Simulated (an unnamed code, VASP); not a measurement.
## Sr: VASP beside the unnamed code

```
Sr
1.0
    -2.43500    2.43500    2.43500
     2.43500   -2.43500    2.43500
     2.43500    2.43500   -2.43500
Sr
1
Direct
  0.00000 0.00000 0.00000
```

Alike in both runs: functional PBE-based screened hybrid with a share of 0.25 of exact exchange and HFSCREEN = 0.3; k mesh 6 × 6 × 6; occupations gaussian, width 0.01 eV; non-collinear spin, spin-orbit coupling.

```csv
,VASP,unnamed code
version,VASP 6.6.1,unnamed code
potentials or method,"VASP PAW PBE potentials, release 64 (Sr_sv)",unnamed-code PAW
plane-wave cutoff (eV),400,420
valence electrons in the cell,10,10
task,single point,electrostatic potential
```

|  | VASP | unnamed code | unnamed code less VASP |
| --- | --- | --- | --- |
| pressure (GPa) | -0.3 | -0.2 | +0.03 |
| net moment per atom (μB) | 0.13 | 0.00 | -0.128 |

The net moments are unlike, so the other rows may belong to different states. VASP's potentials were made for PBE, not for PBE-based screened hybrid.

Run times:

- unnamed code: 156 s of wall time on 1 thread of an Intel Xeon Platinum 8175M (Skylake/Cascade Lake), started by `dft run input.yaml --threads 1 --pin off --max-ram 2560MiB --backend cpu --events-out ev --progress --plain --runs-dir out`.

Each time is that of a single run on a shared host, so it is rough. A run may also have computed things that aren't shown. The unnamed code was a development build. These times show the scale of the cost.
